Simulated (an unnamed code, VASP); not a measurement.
This is a calculation of FeGe for the unnamed code.

The input input.yaml:

```yaml
crystal:
  lattice:
    - [4.689, 0.0, 0.0]
    - [0.0, 4.689, 0.0]
    - [0.0, 0.0, 4.689]
  atoms:
    - { symbol: Ge, position: [0.158, 0.342, 0.658] }
    - { symbol: Ge, position: [0.342, 0.658, 0.158] }
    - { symbol: Ge, position: [0.658, 0.158, 0.342] }
    - { symbol: Ge, position: [0.842, 0.842, 0.842] }
    - { symbol: Fe, position: [0.865, 0.635, 0.365], spin: 6.0 }
    - { symbol: Fe, position: [0.635, 0.365, 0.865], spin: 6.0 }
    - { symbol: Fe, position: [0.365, 0.865, 0.635], spin: 6.0 }
    - { symbol: Fe, position: [0.135, 0.135, 0.135], spin: 6.0 }
hamiltonian:
  xc: pbesol
  pseudopotentials: { kind: paw }
magnetization:
  spin_polarized: true
  initial_magnetization: 24.0
  spin_locking: { lock_magnetization: hard }
kpoints:
  mp_grid: { grid: [5, 5, 5] }
scf:
  occupations: { method: fermi_dirac, width: 0.05 }
  lower_state_search: "off"
output:
  forces: true
  stress: true
  eigenvalues: true
```

Potentials or basis: unnamed-code PAW.

The run is started by

```sh
$ dft run input.yaml --threads 4 --pin off --max-ram 11264MiB --backend cpu --events-out ev --progress --plain --runs-dir out
```

Problem. Set up the same calculation for VASP 6.6.1. Potentials there: VASP PAW PBE potentials, release 64 (Ge_d, Fe).

Solution. As run (the cutoff follows the program's own potentials):

Contents of INCAR:

```
SYSTEM = FeGe
PREC = Accurate ; ENCUT = 520
EDIFF = 1E-7 ; ISMEAR = -1
SIGMA = 0.05 ; LREAL = .FALSE.
LASPH = .TRUE. ; NELM = 150
ALGO = Normal ; ISIF = 2
LWAVE = .FALSE. ; LCHARG = .FALSE.
ISPIN = 2 ; MAGMOM = 0 0 0 0 6 6 6 6
LORBIT = 11 ; NUPDOWN = 24.0
LMAXMIX = 4 ; GGA = PS
NBANDS = 58
```

File KPOINTS:

```
Automatic mesh
0
G
  5 5 5
  0 0 0
```

Contents of POSCAR:

```
FeGe
1.0
    4.6890000000      0.0000000000      0.0000000000
    0.0000000000      4.6890000000      0.0000000000
    0.0000000000      0.0000000000      4.6890000000
Ge Fe
4 4
Direct
    0.1580000000      0.3420000000      0.6580000000
    0.3420000000      0.6580000000      0.1580000000
    0.6580000000      0.1580000000      0.3420000000
    0.8420000000      0.8420000000      0.8420000000
    0.8650000000      0.6350000000      0.3650000000
    0.6350000000      0.3650000000      0.8650000000
    0.3650000000      0.8650000000      0.6350000000
    0.1350000000      0.1350000000      0.1350000000
```

Potentials or basis: VASP PAW PBE potentials, release 64 (Ge_d, Fe).

Launch:

```sh
$ cat potpaw_PBE.64/Ge_d/POTCAR potpaw_PBE.64/Fe/POTCAR > POTCAR
$ mpirun -np 1 vasp_std > vasp.out
```

Both were run:

|  | VASP | unnamed code | unnamed code less VASP |
| --- | --- | --- | --- |
| rms of the force components (eV/Å) | 0.846 | 0.848 | +0.0020 |
| net moment per atom (μB) | 3.00 | 3.00 | 0.000 |
| size of the moment on the site where the two differ most (μB) | 4.34 | 4.03 | -0.301 |

VASP's potentials were made for PBE, not for PBEsol. Site moments also hang on the region over which each program counts them. Atom by atom the forces differ by 0.009 eV/Å (rms over components). With one functional, cell and mesh, what is left measures potentials, basis and numerics. VASP's potentials hold 88 valence electrons a cell and the unnamed code's 120, so a difference there can come from the potentials and not from the codes.

Cost of the runs:

- unnamed code: 8 s of wall time on 4 threads of an Arm Neoverse V2, started by `dft run input.yaml --threads 4 --pin off --max-ram 11264MiB --backend cpu --events-out ev --progress --plain --runs-dir out`.

Each time is that of a single run on a shared host, so it is rough. A time includes anything else that the run computed. The unnamed code was a development build. These times show the scale of the cost.
